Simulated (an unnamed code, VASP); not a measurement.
**RbCl: VASP beside the unnamed code**

```xyz
2
Lattice="0.0000 3.2957 3.2957 3.2957 0.0000 3.2957 3.2957 3.2957 0.0000" Properties=species:S:1:pos:R:3 pbc="T T T"
Rb    0.0000    0.0000    0.0000
Cl    3.2957    3.2957    3.2957
```

Change from the starting cell: volume scaled by 1.02.

Alike in both runs: task single point; functional PBEsol; k mesh 7 × 7 × 7; occupations fermi-dirac, width 0.05 eV; no spin polarisation.

|  | VASP | unnamed code |
| --- | --- | --- |
| version | VASP 6.6.1 | unnamed code |
| potentials or method | VASP PAW PBE potentials, release 64 (Rb_sv, Cl), cutoff 500 eV | all-electron LAPW, scalar-relativistic |

|  | VASP | unnamed code | unnamed code less VASP |
| --- | --- | --- | --- |
| gap on the k mesh at the Fermi level (eV) | 4.83 | 4.83 | +0.004 |
| least direct gap on the mesh (eV) | 4.83 | 4.83 | +0.004 |
| pressure (GPa) | -0.3 | -0.3 | -0.01 |

VASP's potentials were made for PBE, not for PBEsol. The unnamed code ran all-electron here, and VASP with PAW potentials.

Run times:

- unnamed code: 4.3 s of wall time on 1 thread of an Arm Neoverse V2, started by `dft run input.yaml --threads 1 --pin off --max-ram 3072MiB --backend cpu --events-out ev --progress --plain --runs-dir out`.

Each time is that of a single run on a shared host, so it is rough. A time includes anything else that the run computed. The unnamed code was a development build.
